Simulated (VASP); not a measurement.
Write the native input for VASP 6.6.1 that does the following.

| Item | Value |
| --- | --- |
| Task | single point |
| Functional | PBE |
| Potentials or basis | VASP PAW PBE potentials, release 64 (Ti_sv, Si, Mo_sv) |
| Cutoff | 500 eV |
| k mesh | 4 × 4 × 4 |
| Occupations | gaussian, width 0.2 eV |
| Spin | no spin polarisation |
| Dipole correction | no |
| Further INCAR settings | ALGO = Normal; EDIFF = 1e-06; NBANDS = 35 |

The structure of TiSi6Mo lies in POSCAR:

```
TiSi6Mo
1.0
   -2.5386514141      2.5386514141      4.4750173683
    2.5386514141     -2.5386514141      4.4750173683
    2.5386514141      2.5386514141     -4.4750173683
Ti Si Mo
1 6 1
Direct
    0.0000000000      0.0000000000      0.0000000000
    0.9775122908      0.9775122908      0.4701977286
    0.5073145621      0.5073145621      0.5298022714
    0.0224877092      0.4926854379      0.0000000000
    0.4926854379      0.0224877092      0.0000000000
    0.5000000000      0.0000000000      0.5000000000
    0.0000000000      0.5000000000      0.5000000000
    0.5000000000      0.5000000000      0.0000000000
```

The cell was generated, and may not be a known phase.

These files were run (other wordings do the same):

INCAR

```
  ALGO = Normal
  EDIFF = 1E-6
  ENCUT = 500
  GGA = PE
  GGA_COMPAT = False
  ISIF = 2
  ISMEAR = 0
  LASPH = True
  LCHARG = False
  LREAL = False
  LWAVE = False
  NBANDS = 35
  NELM = 120
  PREC = Accurate
  SIGMA = 0.2
```

KPOINTS

```
k-points
0
Gamma
  4 4 4
```

Potentials or basis: VASP PAW PBE potentials, release 64 (Ti_sv, Si, Mo_sv).

The run is started by

```console
$ cat potpaw_PBE.64/Ti_sv/POTCAR potpaw_PBE.64/Si/POTCAR potpaw_PBE.64/Mo_sv/POTCAR > POTCAR
$ mpirun -np 1 vasp_std > vasp.out
```

Results of the run:

```
Pressure               : -0.2 GPa
Largest force          : 0.017 eV/Å
Band gap on the k mesh : zero (bands 25 and 26 overlap by 1.05 eV)
```

It took 66 s on 1 thread of Intel Xeon 8481C (shared host), peak memory 0.28 GiB.
